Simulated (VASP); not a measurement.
Write the native input for VASP 6.6.1 that does the following.

| Quantity | Value |
| --- | --- |
| Task | single point |
| Functional | PBE |
| Potentials or basis | VASP PAW PBE potentials, release 64 (C) |
| Cutoff | 520 eV |
| k mesh | 15 × 15 × 1 |
| Occupations | gaussian, width 0.05 eV |
| Spin | no spin polarisation |
| Dipole correction | yes |
| Further INCAR settings | ALGO = Normal; EDIFF = 1e-06; NBANDS = 21; NELMDL = -8 |

The structure of C lies in POSCAR:

```
C
1.0
    2.4652338850      0.0000000000      0.0000000000
   -1.2326169420      2.1349551700      0.0000000000
    0.0000000000      0.0000000000     33.5536643030
C
6
Direct
    0.0000000000      0.0000000000      0.3990288907
    0.6666666667      0.3333333333      0.3990150213
    0.0000000000      0.0000000000      0.5000061700
    0.3333333333      0.6666666667      0.5000061562
    0.0000000000      0.0000000000      0.6009710697
    0.6666666667      0.3333333333      0.6009849787
```

The input as run:

INCAR

```
PREC     = Accurate       # precision mode
ENCUT    = 520            # plane-wave cutoff, eV
EDIFF    = 1E-6           # SCF threshold, eV
ISMEAR   = 0              # smearing method
SIGMA    = 0.05           # smearing width, eV
LREAL    = F              # projectors in reciprocal space
LASPH    = T              # aspherical terms in the spheres
NELM     = 120            # most SCF steps
ALGO     = Normal         # electronic algorithm
ISIF     = 2              # what is computed and relaxed
LWAVE    = F              # write WAVECAR
LCHARG   = F              # write CHGCAR
LDIPOL   = T            
IDIPOL   = 3            
DIPOL    = 0.5 0.5 0.500
GGA      = PE             # functional
NBANDS   = 21             # bands
GGA_COMPAT= F            
NELMDL   = -8
```

KPOINTS

```
regular mesh
0
Gamma
  15 15 1
```

Potentials or basis: VASP PAW PBE potentials, release 64 (C).

Run with:

```bash
$ cat potpaw_PBE.64/C/POTCAR > POTCAR
$ mpirun -np 1 vasp_std > vasp.out
```

Results of the run:

| Item | Value |
| --- | --- |
| Largest force | 0.051 eV/Å |

Run time: 4.8 min on 1 thread of Intel Xeon 8481C, with other jobs on the host, peak memory 0.29 GiB.
